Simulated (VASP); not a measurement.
Set up this calculation in VASP 6.6.1, as the native input.

- Task: single point
- Functional: PBE
- Potentials or basis: VASP PAW PBE potentials, release 64 (In_d, Sb)
- Cutoff: 500 eV
- k mesh: 10 × 10 × 10
- Occupations: gaussian, width 0.1 eV
- Spin: no spin polarisation
- Dipole correction: no
- Further INCAR settings: ALGO = Normal; EDIFF = 1e-06; NBANDS = 16

The structure of InSb lies in POSCAR:

```
InSb
1.0
    0.0000000000      3.3050372690      3.3672399780
    3.3050372690      0.0000000000      3.3672399780
    3.3050372690      3.3050372690      0.0000000000
In Sb
1 1
Direct
    0.0000000000      0.0000000000      0.0000000000
    0.2500000000      0.2500000000      0.2500000000
```

This cell differs from its parent crystal: strained cell.

One way to write it, as run:

INCAR

```
SYSTEM = InSb
PREC = Accurate
ENCUT = 500
EDIFF = 1E-6
ISMEAR = 0
SIGMA = 0.1
LREAL = .False.
LASPH = .True.
NELM = 120
ALGO = Normal
ISIF = 2
LWAVE = .False.
LCHARG = .False.
GGA = PE
NBANDS = 16
GGA_COMPAT = .False.
```

KPOINTS

```
Automatic mesh
0
Gamma
  10 10 10
  0 0 0
```

Potentials or basis: VASP PAW PBE potentials, release 64 (In_d, Sb).

Run with:

```bash
$ cat potpaw_PBE.64/In_d/POTCAR potpaw_PBE.64/Sb/POTCAR > POTCAR
$ mpirun -np 1 vasp_std > vasp.out
```

Results of the run:

```yaml
Pressure: -0.3 GPa
Band_gap_on_the_k_mesh: zero (filled and empty bands touch)
```

Caveat: the cell differs from its parent crystal (strained cell); semilocal functionals underestimate gaps, and a narrow one can read as zero; spin-orbit coupling is left out, which moves the levels of the heavy elements.

It took 3.3 min on 1 thread of Intel Xeon 8259CL, on a shared host, peak memory 0.28 GiB.
